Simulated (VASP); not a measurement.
# Si (P-1) in VASP: single point with r2SCAN50

Aim: the single point of Si with r2SCAN50.

Program: VASP 6.6.1. These are calculated values, not measurements. Logs are shortened: lines on timing, memory, paths and dates and some standing lists are left out, and cuts for length are marked.

**1. The cell of the first run**

The typed cell holds 1 atom: a = 2.663 Å, b = 2.615 Å, c = 2.488 Å, α = 88.18°, β = 90.31°, γ = 122.18°.

**2. Single point, r2SCAN50**

File POSCAR:

```
Si
1.0
    2.6622503000     -0.0362423300     -0.0068309500
   -1.3625119300      2.2317606800      0.0418965100
   -0.0064290300      0.0418196400      2.4877607300
Si
1
Direct
    0.0000000000      0.0000000000      0.0000000000
```

File INCAR.step1:

```
  PREC = Accurate
  ENCUT = 520
  EDIFF = 1E-5
  ISMEAR = -1
  SIGMA = 0.05
  LREAL = F
  LASPH = T
  NELM = 80
  ALGO = Normal
  ISIF = 2
  LWAVE = T
  GGA = PE
  NBANDS = 8
```

File INCAR.step2:

```
  PREC = Accurate
  ENCUT = 520
  EDIFF = 1E-7
  ISMEAR = -1
  SIGMA = 0.05
  LREAL = F
  LASPH = T
  NELM = 80
  ALGO = Normal
  ISIF = 2
  LWAVE = F
  LCHARG = T
  METAGGA = R2SCAN
  LHFCALC = T
  AEXX = 0.5
  LMIXTAU = T
  PRECFOCK = Normal
  LELF = T
  LVHAR = T
  ISTART = 1
  NBANDS = 8
```

File KPOINTS:

```
Automatic mesh
0
Gamma
  6 6 6
```

Potentials or basis: VASP PAW PBE potentials, release 64 (Si).

On the command line:

```bash
$ cat potpaw_PBE.64/Si/POTCAR > POTCAR
$ cp INCAR.step1 INCAR
$ mpirun -np 1 vasp_std > vasp.out
$ cp INCAR.step2 INCAR
$ mpirun -np 1 vasp_std > vasp.out
```

OUTCAR:

```text
PREC = Accurate
   ENCUT = 520
   EDIFF = 1E-7
   ISMEAR = -1
   LREAL = F
   LASPH = T
   NELM = 80
   ISIF = 2
   METAGGA = R2SCAN
   LHFCALC = T
   AEXX = 0.5
   PRECFOCK = Normal
   ISTART = 1

 ion  position               nearest neighbor table
   1  0.000  0.000  0.000-

  LATTYP: Found a triclinic cell.
 ALAT       =     5.6530171342
 B/A-ratio  =     1.2840584043
 C/A-ratio  =     0.9813645022
 COS(alpha) =     0.0042407244
 COS(beta)  =     0.6875176470
 COS(gamma) =     0.7262179173

  Lattice vectors:

 A1 = (  -1.2868803100,  -2.2791576300,  -5.0105870200)
 A2 = (  -1.2305357800,  -6.6646170200,  -2.5997883600)
 A3 = (  -1.3496538700,   2.1481214000,  -4.9336249500)

Analysis of symmetry for initial positions (statically):
=====================================================================
 Subroutine PRICEL returns:
 Original cell was already a primitive cell.

 Routine SETGRP: Setting up the symmetry group for a
 triclinic supercell.

 Subroutine GETGRP returns: Found  2 space group operations
 (whereof  2 operations were pure point group operations)
 out of a pool of  2 trial point group operations.

The static configuration has the point symmetry S_2 .

Analysis of symmetry for dynamics (positions and initial velocities):
=====================================================================
 Subroutine PRICEL returns:
 Original cell was already a primitive cell.

 Routine SETGRP: Setting up the symmetry group for a
 triclinic supercell.

 Subroutine GETGRP returns: Found  2 space group operations
 (whereof  2 operations were pure point group operations)
 out of a pool of  2 trial point group operations.

The dynamic configuration has the point symmetry S_2 .

 Subroutine INISYM returns: Found  2 space group operations
 (whereof  2 operations are pure point group operations),
 and found     1 'primitive' translations

----------------------------------------------------------------------------------------

                                     Primitive cell

  volume of cell :      14.6538

  direct lattice vectors                    reciprocal lattice vectors
     2.662250300 -0.036242330 -0.006830950     0.378763311  0.231293356 -0.002909253
    -1.362511930  2.231760680  0.041896510     0.006133315  0.451963498 -0.007581726
    -0.006429030  0.041819640  2.487760730     0.000936725 -0.006976451  0.402087614

  length of vectors
     2.662505742  2.615138583  2.488120508     0.443809335  0.452068693  0.402149223

  position of ions in fractional coordinates (direct lattice)
     0.000000000  0.000000000  0.000000000

  ion indices of the primitive-cell ions
   primitive index   ion index
                 1           1

----------------------------------------------------------------------------------------

 KPOINTS: Automatic mesh

Automatic generation of k-mesh.
 Grid dimensions read from file:
 generate k-points for:    6    6    6

 Generating k-lattice:

  Cartesian coordinates                     Fractional coordinates (reciprocal lattice)
     0.063127218  0.038548893 -0.000484875     0.166666667  0.000000000 -0.000000000
     0.001022219  0.075327250 -0.001263621     0.000000000  0.166666667  0.000000000
     0.000156121 -0.001162742  0.067014602     0.000000000  0.000000000  0.166666667

  Length of vectors
     0.073968222  0.075344782  0.067024870

  Shift w.r.t. Gamma in fractional coordinates (k-lattice)
     0.000000000  0.000000000  0.000000000

 Subroutine IBZKPT returns following result:
 ===========================================

 Found    112 irreducible k-points:

 Following reciprocal coordinates:
            Coordinates               Weight
  0.000000  0.000000  0.000000      1.000000
  0.166667  0.000000 -0.000000      2.000000
  0.333333  0.000000  0.000000      2.000000
  0.500000  0.000000 -0.000000      1.000000
 -0.000000  0.166667  0.000000      2.000000
  0.166667  0.166667  0.000000      2.000000
[... 16 lines left out ...]
  0.333333  0.000000  0.166667      2.000000
  0.500000  0.000000  0.166667      2.000000
 [... further k-points ...]
   k-points           NKPTS =    112   k-points in BZ     NKDIM =    216   number of bands    NBANDS=      8
   number of dos      NEDOS =    301   number of ions     NIONS =      1
   total plane-waves  NPLWV =   8000
   dimension x,y,z NGX =    20 NGY =   20 NGZ =   20
   dimension x,y,z NGXF=    40 NGYF=   40 NGZF=   40
   ions per type =               1
   NGX,Y,Z   is equivalent  to a cutoff of  12.49, 12.71, 13.36 a.u.
   NGXF,Y,Z  is equivalent  to a cutoff of  24.98, 25.43, 26.73 a.u.
 SYSTEM =  unknown system
   PREC   = accura    normal or accurate (medium, high low for compatibility)
   ISTART =      1    job   : 0-new  1-cont  2-samecut
   ICHARG =      0    charge: 1-file 2-atom 10-const
   ISPIN  =      1    spin polarized calculation?
   LNONCOLLINEAR =      F non collinear calculations
   LSORBIT =      F    spin-orbit coupling
   LASPH  =      T    aspherical Exc in radial PAW
   ENCUT  =  520.0 eV  38.22 Ry    6.18 a.u.   4.95  4.86  4.63*2*pi/ulx,y,z
   NELM   =     80;   NELMIN=  2; NELMDL=  0     # of ELM steps
   EDIFF  = 0.1E-06   stopping-criterion for ELM
   LREAL  =      F    real-space projection
   EDIFFG = 0.1E-05   stopping-criterion for IOM
   NSW    =      0    number of steps for IOM
   IBRION =     -1    ionic relax: 0-MD 1-quasi-New 2-CG
   NFREE  =      0    steps in history (QN), initial steepest desc. (CG)
   ISIF   =      2    stress and relaxation
   ISYM   =      3    0-nonsym 1-usesym 2-fastsym
   POTIM  = 0.5000    time-step for ionic-motion
   TEBEG  =    0.0;   TEEND  =   0.0 temperature during run
   PSTRESS=    0.0 pullay stress
   NELECT =       4.0000    total number of electrons
   NUPDOWN=      -1.0000    fix difference up-down
   EMIN   =  10.00;   EMAX   =-10.00  energy-range for DOS
   EFERMI =   0.00;   METHOD = LEGACY
   ISMEAR =    -1;   SIGMA  =   0.05  broadening in eV -4-tet -1-fermi 0-gaus
   EFERMI_NEDOS =   21; number of points for ismear=-14 and -15
   IALGO  =     38    algorithm
   IMIX   =      1    mixing-type and parameters
     AMIX     =   0.40;   BMIX     =  1.00
     AMIX_MAG =   1.60;   BMIX_MAG =  1.00
  volume/ion in A,a.u.               =      14.65        98.89
  Fermi-wavevector in a.u.,A,eV,Ry     =   1.061967  2.006827 15.344300  1.127774
  Thomas-Fermi vector in A             =   2.197402
   LORBIT       =      0    0 simple, 1 ext, 2 COOP (PROOUT), +10 PAW based schemes
   METAGGA = R2SCAN    functional components
   LHFCALC =     T    Hartree Fock is set to
   PRECFOCK=normal    Normal, Fast or Accurate (Low or Medium for compatibility)
   ENCUT4O =  -1.0   cutoff for four orbital integrals eV
   NKREDX  =     1    reduce k-point grid by
   NKREDY  =     1    reduce k-point grid by
   NKREDZ  =     1    reduce k-point grid by
   AEXX    =    0.5000 exact exchange contribution
   HFSCREEN=    0.0000 screening length (either q_TF or 0.3 A-1)
   HFSCREENC=   0.0000 screening length for correlation (either q_TF or 0.3 A-1)
   ENCUTFOCK=  -1.0 apply spherical cutoff to Coloumb kernel
   IVDW    =     0    specifies the selected vdW correction
   LEPSILON=     F    determine dielectric tensor
   LRPA    =     F    only Hartree local field effects (RPA)
 non-spin polarized calculation
  energy-cutoff  :      520.00
  volume of cell :       14.65
 maximum number of plane-waves:       406
  NGX = 16; NGY = 16; NGZ = 14

 number of electron       4.0000000 magnetization

 Free energy of the ion-electron system (eV)
  ---------------------------------------------------
  ext. energy  EPLUGINS =         0.00000000
  ---------------------------------------------------
  free energy    TOTEN  =        -9.29198837 eV

  energy without entropy =       -9.29198829  energy(sigma->0) =       -9.29198833

 E-fermi :  10.3740     XC(G=0):  -6.4392

 val. band max:        9.7107059693   @ k =   0.3333  -0.3333   0.3333
 cond. band min:      11.0075598112   @ k =   0.5000  -0.1667   0.1667
 fundamental gap:      1.2968538419
 Fermi energy:        10.3740498563

 k-point     1 :       0.0000    0.0000    0.0000
  band No.  band energies     occupation
      1      -9.2082      2.00000
      2      19.6691      0.00000
      3      19.7830      0.00000
      4      22.7019      0.00000
      5      23.9971      0.00000
      6      24.3286      0.00000
      7      26.2086      0.00000
      8      30.7135      0.00000

 k-point     2 :       0.1667    0.0000   -0.0000
  band No.  band energies     occupation
      1      -8.2421      2.00000
      2      15.8584      0.00000
      3      19.8428      0.00000
      4      20.5584      0.00000
      5      21.0122      0.00000
      6      25.3006      0.00000
      7      29.3489      0.00000
      8      34.8907      0.00000

 k-point     3 :       0.3333    0.0000    0.0000
  band No.  band energies     occupation
      1      -5.3442      2.00000
      2       6.5311      2.00000
      3      17.7981      0.00000
      4      19.2935      0.00000
      5      22.7809      0.00000
      6      26.9544      0.00000
      7      31.6990      0.00000
      8      34.8374      0.00000

 k-point     4 :       0.5000    0.0000   -0.0000
  band No.  band energies     occupation
      1      -0.8856      2.00000
      2      -0.0282      2.00000
      3      17.0430      0.00000
      4      18.5131      0.00000
      5      25.5685      0.00000
      6      27.6952      0.00000
      7      30.2256      0.00000
      8      31.5423      0.00000

 k-point     5 :      -0.0000    0.1667    0.0000
  band No.  band energies     occupation
      1      -8.1996      2.00000
      2      16.4516      0.00000
      3      19.4105      0.00000
      4      20.4577      0.00000
      5      20.8242      0.00000
      6      24.9415      0.00000
      7      29.2153      0.00000
      8      34.5127      0.00000
[... 177 lines left out ...]
 k-point    22 :       0.1667    0.0000    0.1667
  band No.  band energies     occupation
      1      -7.4805      2.00000
      2      12.9401      0.00000
      3      17.6386      0.00000
      4      20.5906      0.00000
      5      23.9057      0.00000
      6      29.0899      0.00000
      7      30.0923      0.00000
      8      32.2886      0.00000

 k-point    23 :       0.3333    0.0000    0.1667
  band No.  band energies     occupation
      1      -4.6005      2.00000
      2       7.2805      2.00000
      3      16.1228      0.00000
      4      18.4897      0.00000
      5      21.5642      0.00000
      6      26.5876      0.00000
      7      32.2727      0.00000
      8      33.8001      0.00000

 k-point    24 :       0.5000    0.0000    0.1667
  band No.  band energies     occupation
      1      -0.0801      2.00000
      2       0.7292      2.00000
      3      17.5738      0.00000
      4      17.8624      0.00000
      5      21.8105      0.00000
      6      22.6883      0.00000
      7      33.0866      0.00000
      8      35.0231      0.00000

 [... further k-points ...]
[... 5 lines left out ...]
  --------------------------------------------------------------------------------------
  -------------------------------------------------------------------------------------
  Total        0.9532219     -0.7546751     -0.6866796     -0.1901541     -0.4781661     -0.1559147
  in kB      104.2205494    -82.5124249    -75.0781340    -20.7905025    -52.2803076    -17.0469357
  external PRESSURE =     -17.7900032 kB  Pullay stress =       0.0000000 kB

 VOLUME and BASIS-vectors are now :
 -----------------------------------------------------------------------------
  energy-cutoff  :      520.00
  volume of cell :       14.65
      direct lattice vectors                 reciprocal lattice vectors
     2.662250300 -0.036242330 -0.006830950     0.378763311  0.231293356 -0.002909253
    -1.362511930  2.231760680  0.041896510     0.006133315  0.451963498 -0.007581726
    -0.006429030  0.041819640  2.487760730     0.000936725 -0.006976451  0.402087614

 POSITION                                       TOTAL-FORCE (eV/Angst)
 -----------------------------------------------------------------------------------
      0.00000      0.00000      0.00000         0.000000      0.000000      0.000000
 -----------------------------------------------------------------------------------
    total drift:                               -0.000000      0.000000      0.000000

  FREE ENERGIE OF THE ION-ELECTRON SYSTEM (eV)
  ---------------------------------------------------
  free  energy   TOTEN  =        -9.2919883724 eV

  energy  without entropy=       -9.2919882874  energy(sigma->0) =       -9.29198833
```

Run time: 17 min. Hardware: 1 thread of Oxide Virtual Turin-like, shared host; peak memory 0.1 GiB.

Results:

| Item | Value |
| --- | --- |
| Free energy | -9.2920 eV |
| Pressure | -1.8 GPa |
| Band gap on the k mesh | zero (bands 2 and 3 overlap by 16.32 eV) |

Caveat: the k points lie up to 0.46 Å⁻¹ apart, too coarse for converged energies and pressures of a metal; the PAW data sets were made with another functional, which shifts forces and pressure a little.

The gap in the log of VASP goes by the Fermi energy; the results here count the filled bands.